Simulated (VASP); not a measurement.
# TiS2 in VASP: single point with PBE+D4

Aim: the single point of TiS2 with PBE+D4.

Program: VASP 6.6.1. These are calculated values, not measurements. Logs are shortened: lines on timing, memory, paths and dates and some standing lists are left out, and cuts for length are marked.

## (1) The cell of the first run

The cell holds a slab with vacuum, 3 atoms: a = 3.338 Å, b = 3.338 Å, c = 25.660 Å, α = 90.00°, β = 90.00°, γ = 120.00°.

## (2) Single point, PBE+D4

Input file INCAR:

```
SYSTEM = TiS2
  ALGO = Normal
  DIPOL = 0.5 0.5 0.359
  EDIFF = 1E-6
  ENCUT = 400
  GGA = PE
  GGA_COMPAT = .FALSE.
  IDIPOL = 3
  ISIF = 2
  ISMEAR = 0
  IVDW = 13
  LASPH = .TRUE.
  LCHARG = .FALSE.
  LDIPOL = .TRUE.
  LREAL = .FALSE.
  LWAVE = .FALSE.
  NBANDS = 19
  NELM = 120
  NELMDL = -8
  PREC = Accurate
  SIGMA = 0.04
```

Input file KPOINTS:

```
k-points
0
G
  12 12 1
  0 0 0
```

Input file POSCAR:

```
TiS2
1.0
    3.3384559353      0.0000000000      0.0000000000
   -1.6692279677      2.8911876494      0.0000000000
    0.0000000000      0.0000000000     25.6600000000
S Ti
2 1
Direct
    0.3333333333      0.6666666667      0.3026318806
    0.6666666667      0.3333333333      0.4150696097
    0.0000000000      0.0000000000      0.3587514118
```

Potentials or basis: VASP PAW PBE potentials, release 64 (S, Ti_sv).

The run is started by

```sh
cat potpaw_PBE.64/S/POTCAR potpaw_PBE.64/Ti_sv/POTCAR > POTCAR
mpirun -np 1 vasp_std > vasp.out
```

OUTCAR:

```text
SYSTEM = TiS2
   EDIFF = 1E-6
   ENCUT = 400
   GGA = PE
   ISIF = 2
   ISMEAR = 0
   IVDW = 13
   LASPH = .TRUE.
   LREAL = .FALSE.
   NELM = 120
   NELMDL = -8
   PREC = Accurate

 ion  position               nearest neighbor table
   1  0.333  0.667  0.303-   3 2.41   3 2.41   3 2.41
   2  0.667  0.333  0.415-   3 2.41   3 2.41   3 2.41
   3  0.000  0.000  0.359-   1 2.41   1 2.41   1 2.41   2 2.41   2 2.41   2 2.41

  LATTYP: Found a hexagonal cell.
 ALAT       =     3.3384559353
 C/A-ratio  =     7.6861880154

  Lattice vectors:

 A1 = (   3.3384559353,   0.0000000000,   0.0000000000)
 A2 = (  -1.6692279677,   2.8911876494,   0.0000000000)
 A3 = (   0.0000000000,   0.0000000000,  25.6600000000)

Analysis of symmetry for initial positions (statically):
=====================================================================
 Subroutine PRICEL returns:
 Original cell was already a primitive cell.

 Routine SETGRP: Setting up the symmetry group for a
 hexagonal supercell.

 Subroutine GETGRP returns: Found  6 space group operations
 (whereof  6 operations were pure point group operations)
 out of a pool of 24 trial point group operations.

The static configuration has the point symmetry C_3v.

Analysis of symmetry for dynamics (positions and initial velocities):
=====================================================================
 Subroutine PRICEL returns:
 Original cell was already a primitive cell.

 Routine SETGRP: Setting up the symmetry group for a
 hexagonal supercell.

 Subroutine GETGRP returns: Found  6 space group operations
 (whereof  6 operations were pure point group operations)
 out of a pool of 24 trial point group operations.

The dynamic configuration has the point symmetry C_3v.

 Subroutine INISYM returns: Found  6 space group operations
 (whereof  6 operations are pure point group operations),
 and found     1 'primitive' translations

----------------------------------------------------------------------------------------

                                     Primitive cell

  volume of cell :     247.6730

  direct lattice vectors                    reciprocal lattice vectors
     3.338455935  0.000000000  0.000000000     0.299539673  0.172939311  0.000000000
    -1.669227968  2.891187649  0.000000000     0.000000000  0.345878622  0.000000000
     0.000000000  0.000000000 25.660000000     0.000000000  0.000000000  0.038971161

  length of vectors
     3.338455935  3.338455935 25.660000000     0.345878622  0.345878622  0.038971161

  position of ions in fractional coordinates (direct lattice)
     0.333333333  0.666666667  0.302631881
     0.666666667  0.333333333  0.415069610
     0.000000000  0.000000000  0.358751412

  ion indices of the primitive-cell ions
   primitive index   ion index
                 1           1
                 2           2
                 3           3

----------------------------------------------------------------------------------------

 KPOINTS: k-points

Automatic generation of k-mesh.
 Grid dimensions read from file:
 generate k-points for:   12   12    1

 Generating k-lattice:

  Cartesian coordinates                     Fractional coordinates (reciprocal lattice)
     0.024961639  0.014411609  0.000000000     0.083333333  0.000000000  0.000000000
     0.000000000  0.028823218  0.000000000     0.000000000  0.083333333  0.000000000
     0.000000000  0.000000000  0.038971161     0.000000000  0.000000000  1.000000000

  Length of vectors
     0.028823218  0.028823218  0.038971161

  Shift w.r.t. Gamma in fractional coordinates (k-lattice)
     0.000000000  0.000000000  0.000000000

 Subroutine IBZKPT returns following result:
 ===========================================

 Found     19 irreducible k-points:

 Following reciprocal coordinates:
            Coordinates               Weight
  0.000000  0.000000  0.000000      1.000000
  0.083333  0.000000  0.000000      6.000000
  0.166667 -0.000000  0.000000      6.000000
  0.250000  0.000000  0.000000      6.000000
  0.333333  0.000000  0.000000      6.000000
  0.416667 -0.000000  0.000000      6.000000
[... 11 lines left out ...]
  0.333333  0.250000  0.000000     12.000000
  0.333333  0.333333  0.000000      2.000000
   k-points           NKPTS =     19   k-points in BZ     NKDIM =     19   number of bands    NBANDS=     19
   number of dos      NEDOS =    301   number of ions     NIONS =      3
   total plane-waves  NPLWV =  96768
   dimension x,y,z NGX =    24 NGY =   24 NGZ =  168
   dimension x,y,z NGXF=    48 NGYF=   48 NGZF=  336
   ions per type =               2   1
   NGX,Y,Z   is equivalent  to a cutoff of  11.95, 11.95, 10.88 a.u.
   NGXF,Y,Z  is equivalent  to a cutoff of  23.90, 23.90, 21.77 a.u.
 SYSTEM =  TiS2
   PREC   = accura    normal or accurate (medium, high low for compatibility)
   ISTART =      0    job   : 0-new  1-cont  2-samecut
   ICHARG =      2    charge: 1-file 2-atom 10-const
   ISPIN  =      1    spin polarized calculation?
   LNONCOLLINEAR =      F non collinear calculations
   LSORBIT =      F    spin-orbit coupling
   LASPH  =      T    aspherical Exc in radial PAW
   ENCUT  =  400.0 eV  29.40 Ry    5.42 a.u.   5.44  5.44 41.84*2*pi/ulx,y,z
   NELM   =    120;   NELMIN=  2; NELMDL= -8     # of ELM steps
   EDIFF  = 0.1E-05   stopping-criterion for ELM
   LREAL  =      F    real-space projection
   EDIFFG = 0.1E-04   stopping-criterion for IOM
   NSW    =      0    number of steps for IOM
   IBRION =     -1    ionic relax: 0-MD 1-quasi-New 2-CG
   NFREE  =      0    steps in history (QN), initial steepest desc. (CG)
   ISIF   =      2    stress and relaxation
   ISYM   =      2    0-nonsym 1-usesym 2-fastsym
   POTIM  = 0.5000    time-step for ionic-motion
   TEBEG  =    0.0;   TEEND  =   0.0 temperature during run
   PSTRESS=    0.0 pullay stress
   NELECT =      24.0000    total number of electrons
   NUPDOWN=      -1.0000    fix difference up-down
   EMIN   =  10.00;   EMAX   =-10.00  energy-range for DOS
   EFERMI =   0.00;   METHOD = LEGACY
   ISMEAR =     0;   SIGMA  =   0.04  broadening in eV -4-tet -1-fermi 0-gaus
   EFERMI_NEDOS =   21; number of points for ismear=-14 and -15
   IALGO  =     38    algorithm
   IMIX   =      4    mixing-type and parameters
     AMIX     =   0.40;   BMIX     =  1.00
     AMIX_MAG =   1.60;   BMIX_MAG =  1.00
  volume/ion in A,a.u.               =      82.56       557.13
  Fermi-wavevector in a.u.,A,eV,Ry     =   0.751944  1.420969  7.693011  0.565420
  Thomas-Fermi vector in A             =   1.849042
   LORBIT       =      0    0 simple, 1 ext, 2 COOP (PROOUT), +10 PAW based schemes
   GGA     = PE    functional components
   LHFCALC =     F    Hartree Fock is set to
   AEXX    =    0.0000 exact exchange contribution
   IVDW    =    13    specifies the selected vdW correction
   LEPSILON=     F    determine dielectric tensor
   LRPA    =     F    only Hartree local field effects (RPA)
 non-spin polarized calculation
 Gauss-broadening in eV      SIGMA  =   0.04
  energy-cutoff  :      400.00
  volume of cell :      247.67
 maximum number of plane-waves:      4579
 NGX is ok and might be reduce to    24
   NGX = 11   NGY = 11   NGZ = 83

 dipolmoment           0.000000      0.000000     -0.000002 electrons x Angstroem

 number of electron      24.0000005 magnetization

 dipolmoment           0.000000      0.000000      0.000719 electrons x Angstroem

 Free energy of the ion-electron system (eV)
  ---------------------------------------------------
  ext. energy  EPLUGINS =         0.00000000
  ---------------------------------------------------
  free energy    TOTEN  =       -19.92079118 eV

  energy without entropy =      -19.92008187  energy(sigma->0) =      -19.92043652

 E-fermi :  -3.1358     XC(G=0):  -2.7129

 val. band max:       -3.1404267715   @ k =   0.5000   0.0000   0.0000
 cond. band min:      -3.0894131007   @ k =   0.4167  -0.0000   0.0000
 fundamental gap:      0.0510136708
 Fermi energy:        -3.1357672330

 k-point     1 :       0.0000    0.0000    0.0000
  band No.  band energies     occupation
      1     -60.6917      2.00000
      2     -36.9366      2.00000
      3     -36.8748      2.00000
      4     -36.8748      2.00000
      5     -16.8207      2.00000
      6     -15.6267      2.00000
[... 11 lines left out ...]
     18       2.0650      0.00000
     19       2.2490      0.00000

 k-point     2 :       0.0833    0.0000    0.0000
  band No.  band energies     occupation
      1     -60.6907      2.00000
      2     -36.9344      2.00000
      3     -36.8857      2.00000
      4     -36.8773      2.00000
      5     -16.7340      2.00000
      6     -15.5944      2.00000
[... 11 lines left out ...]
     18       2.2139      0.00000
     19       2.3780      0.00000

 k-point     3 :       0.1667   -0.0000    0.0000
  band No.  band energies     occupation
      1     -60.6877      2.00000
      2     -36.9286      2.00000
      3     -36.9151      2.00000
      4     -36.8839      2.00000
      5     -16.4856      2.00000
      6     -15.5038      2.00000
[... 11 lines left out ...]
     18       2.6027      0.00000
     19       2.7494      0.00000

 k-point     4 :       0.2500    0.0000    0.0000
  band No.  band energies     occupation
      1     -60.6836      2.00000
      2     -36.9554      2.00000
      3     -36.9202      2.00000
      4     -36.8931      2.00000
      5     -16.1146      2.00000
      6     -15.3732      2.00000
[... 11 lines left out ...]
     18       3.1366      0.00000
     19       3.3226      0.00000

 k-point     5 :       0.3333    0.0000    0.0000
  band No.  band energies     occupation
      1     -60.6796      2.00000
      2     -36.9951      2.00000
      3     -36.9120      2.00000
      4     -36.9022      2.00000
      5     -15.6987      2.00000
      6     -15.2280      2.00000
[... 11 lines left out ...]
     18       3.3925      0.00000
     19       4.0734      0.00000

 k-point     6 :       0.4167   -0.0000    0.0000
  band No.  band energies     occupation
      1     -60.6765      2.00000
      2     -37.0241      2.00000
      3     -36.9088      2.00000
      4     -36.9060      2.00000
      5     -15.3744      2.00000
      6     -15.0876      2.00000
[... 11 lines left out ...]
     18       3.1681      0.00000
     19       3.7747      0.00000

 k-point     7 :       0.5000    0.0000    0.0000
  band No.  band energies     occupation
      1     -60.6754      2.00000
      2     -37.0346      2.00000
      3     -36.9112      2.00000
      4     -36.9038      2.00000
      5     -15.2670      2.00000
      6     -15.0091      2.00000
[... 11 lines left out ...]
     18       3.1009      0.00000
     19       3.5167      0.00000

 k-point     8 :       0.0833    0.0833    0.0000
  band No.  band energies     occupation
      1     -60.6886      2.00000
      2     -36.9304      2.00000
      3     -36.9053      2.00000
      4     -36.8824      2.00000
      5     -16.5663      2.00000
      6     -15.5329      2.00000
[... 146 lines left out ...]
 k-point    15 :       0.3333    0.1667    0.0000
  band No.  band energies     occupation
      1     -60.6755      2.00000
      2     -37.0138      2.00000
      3     -36.9323      2.00000
      4     -36.9039      2.00000
      5     -15.2376      2.00000
      6     -15.0615      2.00000
[... 11 lines left out ...]
     18       3.9598      0.00000
     19       4.5294      0.00000

 k-point    16 :       0.4167    0.1667    0.0000
  band No.  band energies     occupation
      1     -60.6746      2.00000
      2     -37.0208      2.00000
      3     -36.9366      2.00000
      4     -36.9020      2.00000
      5     -15.1473      2.00000
      6     -14.9888      2.00000
[... 11 lines left out ...]
     18       4.0588      0.00000
     19       4.1691      0.00000

 k-point    17 :       0.2500    0.2500    0.0000
  band No.  band energies     occupation
      1     -60.6755      2.00000
      2     -37.0039      2.00000
      3     -36.9424      2.00000
      4     -36.9039      2.00000
      5     -15.2235      2.00000
      6     -15.0832      2.00000
[... 11 lines left out ...]
     18       4.3481      0.00000
     19       4.5786      0.00000

 k-point    18 :       0.3333    0.2500    0.0000
  band No.  band energies     occupation
      1     -60.6741      2.00000
      2     -37.0052      2.00000
      3     -36.9588      2.00000
      4     -36.9010      2.00000
      5     -15.0573      2.00000
      6     -14.9971      2.00000
[... 11 lines left out ...]
     18       4.4710      0.00000
     19       4.7143      0.00000

 k-point    19 :       0.3333    0.3333    0.0000
  band No.  band energies     occupation
      1     -60.6734      2.00000
      2     -36.9854      2.00000
      3     -36.9852      2.00000
      4     -36.8999      2.00000
      5     -14.9893      2.00000
      6     -14.9734      2.00000
[... 11 lines left out ...]
     18       4.5270      0.00000
     19       5.1981      0.00000

------------------------ aborting loop because EDIFF is reached ----------------------------------------

 vacuum level on the upper side and lower side of the slab       (xc-potential included)        -0.001        -0.014

  DFT-D4 for vdW energy calculation

  Edisp (eV):   -0.68960

  FORCE on cell =-STRESS in cart. coord.  units (eV):
  Direction    XX          YY          ZZ          XY          YZ          ZX
  --------------------------------------------------------------------------------------
  -------------------------------------------------------------------------------------
  Total       0.69690     0.69690    -0.06095    -0.00000     0.00000    -0.00000
  in kB       4.50820     4.50820    -0.39426    -0.00000     0.00000    -0.00000
  external pressure =        2.87 kB  Pullay stress =        0.00 kB

 VOLUME and BASIS-vectors are now :
 -----------------------------------------------------------------------------
  energy-cutoff  :      400.00
  volume of cell :      247.67
      direct lattice vectors                 reciprocal lattice vectors
     3.338455935  0.000000000  0.000000000     0.299539673  0.172939311  0.000000000
    -1.669227968  2.891187649  0.000000000     0.000000000  0.345878622  0.000000000
     0.000000000  0.000000000 25.660000000     0.000000000  0.000000000  0.038971161

 POSITION                                       TOTAL-FORCE (eV/Angst)
 -----------------------------------------------------------------------------------
     -0.00000      1.92746      7.76553        -0.000000      0.000000     -0.030207
      1.66923      0.96373     10.65069         0.000000     -0.000000     -0.009330
      0.00000      0.00000      9.20556         0.000000     -0.000000      0.039537
 -----------------------------------------------------------------------------------
    total drift:                                0.000000      0.000000      0.000017

  FREE ENERGIE OF THE ION-ELECTRON SYSTEM (eV)
  ---------------------------------------------------
  free  energy   TOTEN  =       -20.6103939461 eV

  energy  without entropy=      -20.6096846302  energy(sigma->0) =      -20.61003929

 vacuum level on the upper side and lower side of the slab         2.572         2.559
```

It took 2.2 min on 1 thread of Intel Xeon (Emerald Rapids), shared host; peak memory 0.31 GiB.

What came out:

```yaml
Free_energy: -20.6104 eV
Largest_force: 0.040 eV/Å
Band_gap_on_the_k_mesh: zero (bands 12 and 13 overlap by 0.19 eV)
Dispersion_energy_per_atom: -0.230 eV
```

Forces in eV/Å, atoms in the order of the input:
```
S    0.000  0.000 -0.030
S    0.000  0.000 -0.009
Ti   0.000  0.000  0.040
```

The gap in the log of VASP goes by the Fermi energy; the results here count the filled bands.